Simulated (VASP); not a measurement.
Set up this calculation in VASP 6.6.1, as the native input.

```yaml
Task: single point
Functional: PBE
Dispersion: D3(BJ)
Potentials_or_basis: VASP PAW PBE potentials, release 64 (In_d, P)
Cutoff: 400 eV
k_mesh: 9 × 9 × 1
Occupations: gaussian, width 0.02 eV
Spin: no spin polarisation
Dipole_correction: yes
Further_INCAR_settings: ALGO = Normal; EDIFF = 1e-06; NBANDS = 16; NELMDL = -8
```

The structure of InP lies in POSCAR:

```
InP
1.0
    4.2780000000      0.0000000000      0.0000000000
   -2.1390000000      3.7048566774      0.0000000000
    0.0000000000      0.0000000000     28.0000000000
In P
1 1
Direct
    0.3333333333      0.6666666667      0.5101964286
    0.6666666667      0.3333333333      0.4898035714
```

The input as run:

INCAR

```
PREC = Accurate
ENCUT = 400
EDIFF = 1E-6
ISMEAR = 0
SIGMA = 0.02
LREAL = F
LASPH = T
NELM = 120
ALGO = Normal
ISIF = 2
LWAVE = F
LCHARG = T
LDIPOL = T
IDIPOL = 3
DIPOL = 0.5 0.5 0.500
GGA = PE
IVDW = 12
LELF = T
LVHAR = T
LVACPOTAV = T
NBANDS = 16
GGA_COMPAT = F
NELMDL = -8
```

KPOINTS

```
Automatic mesh
0
Gamma
  9 9 1
```

Potentials or basis: VASP PAW PBE potentials, release 64 (In_d, P).

Command:

```console
$ cat potpaw_PBE.64/In_d/POTCAR potpaw_PBE.64/P/POTCAR > POTCAR
$ mpirun -np 1 vasp_std > vasp.out
```

It gave:

- Largest force: 0.219 eV/Å
- Band gap on the k mesh: 0.99 eV (least direct gap 1.14 eV)
- Dispersion energy per atom: -0.124 eV

Caveat: spin-orbit coupling is left out, which moves the levels of the heavy elements.

Wall time 2.3 min on 1 thread of Intel(R) Xeon(R) Processor (Emerald Rapids) (shared host), peak memory 0.41 GiB.
